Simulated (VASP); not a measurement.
# SnO2 (R-3m) in VASP: a series of runs, part 2 of 2

VASP 6.6.1. The steps go on from the part before.

### 4 Single point, PBE+D3(BJ)

This run uses another cell than the first one, of 12.99 Å³/atom.

The input, INCAR:

```
SYSTEM = SnO2
ALGO = Normal ; EDIFF = 1E-6
ENCUT = 520 ; GGA = PE
ISIF = 2 ; ISMEAR = -1
IVDW = 12 ; LASPH = .TRUE.
LCHARG = .FALSE. ; LREAL = .FALSE.
LWAVE = .FALSE. ; NBANDS = 20
NELM = 80 ; PREC = Accurate
SIGMA = 0.05
```

The input, KPOINTS:

```
k-points
0
G
  10 10 10
  0 0 0
```

The input, POSCAR:

```
SnO2
1.0
    1.6188383204      0.9346367400      4.2922056835
   -1.6188383204      0.9346367400      4.2922056835
    0.0000000000     -1.8692734801      4.2922056835
Sn O
1 2
Direct
    0.5000000000      0.5000000000      0.5000000000
    0.7563857991      0.7563857991      0.7563857991
    0.2436142009      0.2436142009      0.2436142009
```

Potentials or basis: VASP PAW PBE potentials, release 64 (Sn_d, O).

Launch:

```console
$ cat potpaw_PBE.64/Sn_d/POTCAR potpaw_PBE.64/O/POTCAR > POTCAR
$ mpirun -np 1 vasp_std > vasp.out
```

OUTCAR:

```text
SYSTEM = SnO2
   EDIFF = 1E-6
   ENCUT = 520
   GGA = PE
   ISIF = 2
   ISMEAR = -1
   IVDW = 12
   LASPH = .TRUE.
   LREAL = .FALSE.
   NELM = 80
   PREC = Accurate
 IVDW          = 12

 ion  position               nearest neighbor table
   1  0.500  0.500  0.500-   3 2.12   2 2.12   3 2.12   3 2.12   2 2.12   2 2.12
   2  0.756  0.756  0.756-   1 2.12   1 2.12   1 2.12
   3  0.244  0.244  0.244-   1 2.12   1 2.12   1 2.12

  LATTYP: Found a trigonal (rhomboedric) cell.
 ALAT       =     4.6815823151
 COS(alpha) =     0.7608603329

  Lattice vectors:

 A1 = (   1.6188383204,   0.9346367400,   4.2922056835)
 A2 = (  -1.6188383204,   0.9346367400,   4.2922056835)
 A3 = (   0.0000000000,  -1.8692734801,   4.2922056835)

Analysis of symmetry for initial positions (statically):
=====================================================================
 Subroutine PRICEL returns:
 Original cell was already a primitive cell.

 Routine SETGRP: Setting up the symmetry group for a
[... 165 lines left out ...]
  free energy    TOTEN  =       -18.16562355 eV

  energy without entropy =      -18.16562355  energy(sigma->0) =      -18.16562355

 E-fermi :   5.7309     XC(G=0): -10.7292

 val. band max:        4.8664560860   @ k =   0.0000   0.0000   0.0000
 cond. band min:       6.4166453325   @ k =   0.0000   0.0000   0.0000
 fundamental gap:      1.5501892465
 Fermi energy:         5.7309452147

 k-point     1 :       0.0000    0.0000    0.0000
  band No.  band energies     occupation
      1     -15.3923      2.00000
      2     -15.1500      2.00000
      3     -15.1500      2.00000
      4     -14.9684      2.00000
      5     -14.9684      2.00000
      6     -13.4576      2.00000
[... 541 lines left out ...]
     19      18.6838      0.00000
     20      21.8422      0.00000

 [... further k-points ...]

------------------------ aborting loop because EDIFF is reached ----------------------------------------

 Edisp (eV)   -0.60281

 E8    (eV) :    -0.2397

  FORCE on cell =-STRESS in cart. coord.  units (eV):
  Direction    XX          YY          ZZ          XY          YZ          ZX
  --------------------------------------------------------------------------------------
  -------------------------------------------------------------------------------------
  Total       0.20001     0.20001     0.04184     0.00000    -0.00000    -0.00000
  in kB       8.22419     8.22419     1.72030     0.00000    -0.00000    -0.00000
  external pressure =        6.06 kB  Pullay stress =        0.00 kB

 VOLUME and BASIS-vectors are now :
 -----------------------------------------------------------------------------
  energy-cutoff  :      520.00
  volume of cell :       38.97
      direct lattice vectors                 reciprocal lattice vectors
     1.618838320  0.934636740  4.292205683     0.308863457  0.178322400  0.077660149
    -1.618838320  0.934636740  4.292205683    -0.308863457  0.178322400  0.077660149
     0.000000000 -1.869273480  4.292205683     0.000000000 -0.356644800  0.077660149

 POSITION                                       TOTAL-FORCE (eV/Angst)
 -----------------------------------------------------------------------------------
      0.00000     -0.00000      6.43831         0.000000     -0.000000     -0.000000
      0.00000     -0.00000      9.73969         0.000000      0.000000     -0.050676
      0.00000     -0.00000      3.13693         0.000000     -0.000000      0.050676
 -----------------------------------------------------------------------------------
    total drift:                               -0.000000      0.000000     -0.000000

  FREE ENERGIE OF THE ION-ELECTRON SYSTEM (eV)
  ---------------------------------------------------
  free  energy   TOTEN  =       -18.7684337910 eV

  energy  without entropy=      -18.7684337872  energy(sigma->0) =      -18.76843379
```

OSZICAR:

```text
N       E                     dE             d eps       ncg     rms          rms(c)
DAV:   1     0.255598677942E+03    0.25560E+03   -0.14005E+04  4920   0.199E+03
DAV:   2     0.761096876493E+01   -0.24799E+03   -0.23440E+03  5000   0.498E+02
DAV:   3    -0.203321093120E+02   -0.27943E+02   -0.27658E+02  5408   0.141E+02
DAV:   4    -0.211097819976E+02   -0.77767E+00   -0.77692E+00  5104   0.250E+01
DAV:   5    -0.211247623731E+02   -0.14980E-01   -0.14980E-01  5588   0.371E+00    0.107E+01
DAV:   6    -0.181828837606E+02    0.29419E+01   -0.11213E+01  7040   0.567E+01    0.431E+00
DAV:   7    -0.181829094534E+02   -0.25693E-04   -0.64412E-01  4804   0.654E+00    0.211E+00
DAV:   8    -0.181661898904E+02    0.16720E-01   -0.67150E-02  4868   0.272E+00    0.440E-01
DAV:   9    -0.181650558598E+02    0.11340E-02   -0.10747E-02  6812   0.153E+00    0.891E-02
DAV:  10    -0.181656016637E+02   -0.54580E-03   -0.17905E-03  4764   0.352E-01    0.309E-02
DAV:  11    -0.181656209982E+02   -0.19334E-04   -0.41657E-05  6640   0.670E-02    0.195E-02
DAV:  12    -0.181656235010E+02   -0.25028E-05   -0.71537E-06  4760   0.239E-02    0.541E-03
DAV:  13    -0.181656235515E+02   -0.50490E-07   -0.86179E-07  4184   0.978E-03
   1 F= -.18768434E+02 E0= -.18768434E+02  d E =-.382703E-08
```

It took 2.1 min on 1 thread of Intel Xeon Platinum 8175M at 2.50GHz (Skylake/Cascade Lake), shared host; peak memory 0.26 GiB.

Results:

- Free energy: -18.7684 eV
- Pressure: 0.6 GPa
- Largest force: 0.051 eV/Å
- Band gap on the k mesh: 1.55 eV
- Dispersion energy per atom: -0.201 eV

Forces in eV/Å, atoms in the order of the input:
```
Sn   0.000  0.000  0.000
O    0.000  0.000 -0.051
O    0.000  0.000  0.051
```

Stress tensor (GPa, compression positive):
```
0.82 0.00 0.00
0.00 0.82 0.00
0.00 0.00 0.17
```

Caveat: spin-orbit coupling is left out, which moves the levels of the heavy elements.

### 5 Single point, PBE+D3(BJ)

This run uses another cell than the first one, of 13.09 Å³/atom.

The input, INCAR:

```
SYSTEM = SnO2
PREC = Accurate ; ENCUT = 520
EDIFF = 1E-6 ; ISMEAR = -1
SIGMA = 0.05 ; LREAL = .FALSE.
LASPH = .TRUE. ; NELM = 80
ALGO = Normal ; ISIF = 2
LWAVE = .FALSE. ; LCHARG = .TRUE.
GGA = PE ; IVDW = 12
LELF = .TRUE. ; LVHAR = .TRUE.
NBANDS = 20
```

The input, KPOINTS:

```
regular mesh
0
G
  10 10 10
  0 0 0
```

The input, POSCAR:

```
SnO2
1.0
    1.6186917644      0.9345521259      4.3278673716
   -1.6186917644      0.9345521259      4.3278673716
    0.0000000000     -1.8691042519      4.3278673716
Sn O
1 2
Direct
    0.5000000000      0.5000000000      0.5000000000
    0.7568786640      0.7568786640      0.7568786640
    0.2431213360      0.2431213360      0.2431213360
```

Launch:

```console
$ cat potpaw_PBE.64/Sn_d/POTCAR potpaw_PBE.64/O/POTCAR > POTCAR
$ mpirun -np 1 vasp_std > vasp.out
```

Run time: 2.1 min. Hardware: 1 thread of Intel Xeon Platinum 8175M at 2.50GHz (Skylake/Cascade Lake), shared host; peak memory 0.26 GiB.

Results (log left out):

```
Free energy                : -18.7683 eV
Pressure                   : 0.3 GPa
Largest force              : 0.050 eV/Å
Band gap on the k mesh     : 1.58 eV
Dispersion energy per atom : -0.199 eV
```

Forces in eV/Å, atoms in the order of the input:
```
Sn   0.000  0.000  0.000
O    0.000  0.000 -0.050
O    0.000  0.000  0.050
```

Stress tensor (GPa, compression positive):
```
 0.54  0.00  0.00
 0.00  0.54  0.00
 0.00  0.00 -0.14
```

Levels at points of the mesh, in eV from the valence-band top:
| k point | band 10 | band 11 | band 12 | band 13 | band 14 | band 15 | band 16 | band 17 |
| --- | --- | --- | --- | --- | --- | --- | --- | --- |
| (0.00, 0.00, 0.00) | -1.47 | -1.20 | -1.20 | 0.00 | 1.58 | 5.47 | 10.69 | 10.69 |
| (0.50, 0.00, 0.00) | -3.17 | -1.85 | -1.01 | -0.91 | 5.30 | 7.83 | 9.86 | 12.47 |
| (0.50, 0.50, 0.00) | -3.42 | -1.11 | -0.56 | -0.04 | 4.81 | 6.72 | 10.82 | 11.12 |
| (0.50, 0.50, 0.50) | -1.65 | -1.65 | -1.06 | -1.06 | 3.46 | 5.73 | 11.11 | 11.11 |

Caveat: three body term missing; spin-orbit coupling is left out, which moves the levels of the heavy elements.

### 6 Single point, PBE+D3(BJ)

The input, INCAR:

```
SYSTEM = SnO2
  PREC = Accurate
  ENCUT = 520
  EDIFF = 1E-7
  ISMEAR = -1
  SIGMA = 0.05
  LREAL = .FALSE.
  LASPH = .TRUE.
  NELM = 60
  ALGO = Normal
  ISIF = 2
  LWAVE = .FALSE.
  LCHARG = .FALSE.
  GGA = PE
  IVDW = 12
  NBANDS = 20
```

The input, KPOINTS:

```
Automatic mesh
0
G
  10 10 10
  0 0 0
```

The input, POSCAR:

```
SnO2
1.0
    1.6170930752      0.9336291223      4.8005925840
   -1.6170930752      0.9336291223      4.8005925840
    0.0000000000     -1.8672582446      4.8005925840
Sn O
1 2
Direct
    0.5000000000      0.5000000000      0.5000000000
    0.7628300000      0.7628300000      0.7628300000
    0.2371700000      0.2371700000      0.2371700000
```

Potentials or basis: VASP PAW PBE potentials, release 64 (Sn_d, O).

Launch:

```console
$ cat potpaw_PBE.64/Sn_d/POTCAR potpaw_PBE.64/O/POTCAR > POTCAR
$ mpirun -np 1 vasp_std > vasp.out
```

Wall time 2.9 min (1 thread of Intel Xeon Platinum 8175M at 2.50GHz (Skylake/Cascade Lake), shared host); peak memory 0.3 GiB.

Results (log left out):

- Free energy: -18.7295 eV
- Pressure: -2.1 GPa
- Largest force: 0.074 eV/Å
- Band gap on the k mesh: 1.91 eV (least direct gap 2.03 eV)
- Dispersion energy per atom: -0.177 eV

Forces in eV/Å, atoms in the order of the input:
```
Sn   0.000  0.000  0.000
O    0.000  0.000  0.074
O    0.000  0.000 -0.074
```

Stress tensor (GPa, compression positive):
```
-1.79  0.00  0.00
 0.00 -1.79  0.00
 0.00  0.00 -2.81
```

Levels at points of the mesh, in eV from the valence-band top:
```csv
k point,band 11,band 12,band 13,band 14,band 15,band 16
"(0.00, 0.00, 0.00)",-0.89,-0.89,-0.11,1.91,5.71,11.01
"(0.50, 0.00, 0.00)",-1.46,-0.59,-0.55,5.29,7.70,10.04
"(0.50, 0.50, 0.00)",-1.13,-0.45,-0.02,5.03,6.90,10.69
"(0.50, 0.50, 0.50)",-1.25,-0.84,-0.84,3.16,5.64,11.19
```

Caveat: three body term missing; spin-orbit coupling is left out, which moves the levels of the heavy elements.

### 7 The runs side by side

| task | level | cell | cutoff (eV) | gap on the mesh (eV) | pressure (GPa) | largest force (eV/Å) |
| --- | --- | --- | --- | --- | --- | --- |
| relaxation of cell and atoms | BLYP | relaxed from a = 5.151 Å, angles 36.6°, 3 atoms, atomic positions A | 600 | 1.78 | 0.0 | - |
| single point | PBE+D4 | a = 4.639 Å, angles 40.9°, 3 atoms, atomic positions B | 520 | 1.51 | 0.6 | 0.05 |
| single point | PBE+D3(BJ) | a = 4.682 Å, angles 40.5°, 3 atoms, atomic positions C | 520 | 1.55 | 0.6 | 0.05 |
| single point | PBE+D3(BJ) | a = 4.714 Å, angles 40.2°, 3 atoms, atomic positions D | 520 | 1.58 | 0.3 | 0.05 |
| single point | PBE+D3(BJ) | a = 5.151 Å, angles 36.6°, 3 atoms, atomic positions A | 520 | 1.91 | -2.1 | 0.07 |

Alike in all rows: potentials or basis VASP PAW PBE potentials, release 64 (Sn_d, O); no spin polarisation; k mesh 10 × 10 × 10; smearing fermi-dirac 0.05 eV.

Caveats: spin-orbit coupling is left out, which moves the levels of the heavy elements; three body term missing (at least some runs); the PAW data sets were made with another functional, which shifts forces and pressure a little (at least some runs).

Absolute energies hang on the potentials; compare differences alone.
